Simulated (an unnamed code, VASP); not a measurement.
## One calculation of LiSi2, two programs

INCAR

```
SYSTEM = LiSi2
PREC = Accurate
ENCUT = 520
EDIFF = 1E-6
ISMEAR = 0
SIGMA = 0.1
LREAL = .False.
LASPH = .True.
NELM = 60
ALGO = Normal
ISIF = 2
LWAVE = .False.
LCHARG = .True.
GGA = PE
LELF = .True.
LVHAR = .True.
NBANDS = 12
```

File KPOINTS:

```
regular mesh
0
Gamma
  6 6 6
  0 0 0
```

File POSCAR:

```
LiSi2
1.0
    1.6060719079      0.9272660484      4.8507480157
   -1.6060719079      0.9272660484      4.8507480157
    0.0000000000     -1.8545320967      4.8507480157
Li Si
1 2
Direct
    0.0000000000      0.0000000000      0.0000000000
    0.7500000000      0.7500000000      0.7500000000
    0.2500000000      0.2500000000      0.2500000000
```

Input for the unnamed code:

```yaml
crystal:
  lattice:
    - [1.6060719079, 0.9272660484, 4.8507480157]
    - [-1.6060719079, 0.9272660484, 4.8507480157]
    - [0.0, -1.8545320967, 4.8507480157]
  atoms:
    - { symbol: Li, position: [0.0, 0.0, 0.0] }
    - { symbol: Si, position: [0.75, 0.75, 0.75] }
    - { symbol: Si, position: [0.25, 0.25, 0.25] }
basis:
  ecutwfc: 420
kpoints:
  mp_grid: { grid: [6, 6, 6] }
hamiltonian:
  xc: pbe
scf:
  occupations: { method: gaussian, width: 0.1 }
  lower_state_search: "off"
output:
  forces: true
  stress: true
  eigenvalues: true
```

Alike in both runs: task single point; functional PBE; k mesh 6 × 6 × 6; occupations gaussian, width 0.1 eV; no spin polarisation.

|  | VASP | unnamed code |
| --- | --- | --- |
| version | VASP 6.6.1 | unnamed code |
| potentials or method | VASP PAW PBE potentials, release 64 (Li_sv, Si) | scalar-relativistic, plane waves, PAW |
| plane-wave cutoff (eV) | 520 | 420 |
| valence electrons in the cell | 11 | 11 |

The unnamed code gave:

- gap on the k mesh at the Fermi level (eV): none
- rms of the force components (eV/Å): 1.293

**Question.** Which values does VASP return?

**Answer.** gap on the k mesh at the Fermi level (eV): none; rms of the force components (eV/Å): 1.306.

Atom by atom the forces differ by 0.013 eV/Å (rms over components). A gap of «none» marks a metal or a gap that the smearing closes. With one functional, cell and mesh, what is left measures potentials, basis and numerics.

The k mesh is coarse, so the values compare programs but aren't converged. Noted on VASP's run: the cutoff is under 1.25 times that of the potentials, so the pressure is a little rough.

Run times:

- unnamed code: 1 s of wall time on 1 thread of an Arm Neoverse V1, started by `dft run input.yaml --threads 1 --pin off --max-ram 2560MiB --backend cpu --events-out ev --progress --plain --runs-dir out`.

Each time is that of a single run on a shared host, so it is rough. A run may also have computed things that aren't shown. The unnamed code was a development build.
